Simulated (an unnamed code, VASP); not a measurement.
**Al in VASP and in the unnamed code**

The input INCAR:

```
ALGO = Fast
EDIFF = 1E-6
EDIFFG = -0.01
ENCUT = 600
GGA = PE
IBRION = 2
ISIF = 3
ISMEAR = 0
LASPH = T
LCHARG = F
LREAL = F
LWAVE = F
NELM = 60
NSW = 100
PREC = Accurate
SIGMA = 0.1
```

The input KPOINTS:

```
k-points
0
Gamma
  20 20 20
```

The input POSCAR:

```
Al
1.0
   -1.4240770500      2.0445978800      4.2651814900
    1.4240770500     -2.0445978800      4.2651814900
    1.4240770500      2.0445978800     -4.2651814900
Al
3
Direct
    0.0000000000      0.0000000000      0.0000000000
    0.3347968800      0.3347968800      0.0000000000
    0.6652031200      0.6652031200      0.0000000000
```

Input for the unnamed code:

```yaml
crystal:
  lattice:
    - [-1.42407705, 2.04459788, 4.26518149]
    - [1.42407705, -2.04459788, 4.26518149]
    - [1.42407705, 2.04459788, -4.26518149]
  atoms:
    - { symbol: Al, position: [0.0, 0.0, 0.0] }
    - { symbol: Al, position: [0.33479688, 0.33479688, 0.0] }
    - { symbol: Al, position: [0.66520312, 0.66520312, 0.0] }
basis:
  ecutwfc: 420
kpoints:
  mp_grid: { grid: [20, 20, 20] }
hamiltonian:
  xc: pbe
scf:
  occupations: { method: gaussian, width: 0.1 }
output:
  forces: true
  stress: true
  eigenvalues: true
relax:
  adjacent_minimum: "off"
  f_tol: 0.01
  max_steps: 80
  cell: { stress_tol: 0.05 }
```

Alike in both runs: task relaxation of cell and atoms; functional PBE; k mesh 20 × 20 × 20; occupations gaussian, width 0.1 eV; no spin polarisation.

```csv
,VASP,unnamed code
version,VASP 6.6.1,unnamed code
potentials or method,"VASP PAW PBE potentials, release 64 (Al)","scalar-relativistic, plane waves, PAW"
plane-wave cutoff (eV),600,420
valence electrons in the cell,9,9
```

```tsv
	VASP	unnamed code	unnamed code less VASP
gap on the k mesh at the Fermi level, each at its own relaxed structure (eV)	none	none	-
relaxed volume (Å³/atom)	16.49	16.49	+0.004
relaxed length of the cell vector where the two differ most in proportion (Å)	4.949	4.949	-0.0002
```

A gap of «none» marks a metal or a gap that the smearing closes.

Cost of the runs:

- unnamed code: 279 s of wall time on 1 thread of an Intel Xeon at 2.5 GHz (Skylake/Cascade Lake), started by `dft run input.yaml --threads 1 --pin off --max-ram 2560MiB --backend cpu --events-out ev --progress --plain --runs-dir out`.

Each time is that of a single run on a host shared with other jobs, which can slow it. The unnamed code's time covers its whole relaxation, of 4 steps. The unnamed code was a development build.
